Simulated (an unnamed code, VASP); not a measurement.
## Be: VASP beside the unnamed code

```
CELL_PARAMETERS angstrom
2.55879 0.00000 0.00000
-1.27939 2.21597 0.00000
0.00000 0.00000 4.21092
ATOMIC_POSITIONS crystal
Be 0.33333 0.66667 0.25000
Be 0.66667 0.33333 0.75000
```

Alike in both runs: task relaxation of cell and atoms; functional r2SCAN; k mesh 12 × 12 × 6; occupations gaussian, width 0.1 eV; no spin polarisation.

|  | VASP | unnamed code |
| --- | --- | --- |
| version | VASP 6.6.1 | unnamed code |
| potentials or method | VASP PAW PBE potentials, release 64 (Be), cutoff 600 eV | scalar-relativistic, plane waves, PAW |
| valence electrons in the cell | 4 | 4 |

```tsv
	VASP	unnamed code	unnamed code less VASP
gap on the k mesh at the Fermi level, each at its own relaxed structure (eV)	none	none	-
relaxed volume (Å³/atom)	7.94	7.90	-0.035
relaxed cell length with the largest relative difference (Å)	3.570	3.565	-0.0055
```

VASP's potentials were made for PBE, not for r2SCAN. A gap of «none» marks a metal or a gap that the smearing closes.

Noted on VASP's run: the volume moved by over 15 %.

How long it took:

|  | VASP | unnamed code |
| --- | --- | --- |
| wall time | not given | 8.5 s |
| run on | 1 core | 1 thread |
| processor | Intel Xeon 6975P-C | Intel Xeon 6975P-C (Granite Rapids) |
| launch command | `mpirun -np 1 vasp_std > vasp.out` | `dft run input.yaml --threads 1 --pin off --max-ram 2560MiB --backend cpu --events-out ev --progress --plain --runs-dir out` |

Each time is that of a single run on a host shared with other jobs, which can slow it. The unnamed code's time covers its whole relaxation, of 7 steps. The unnamed code was a development build.
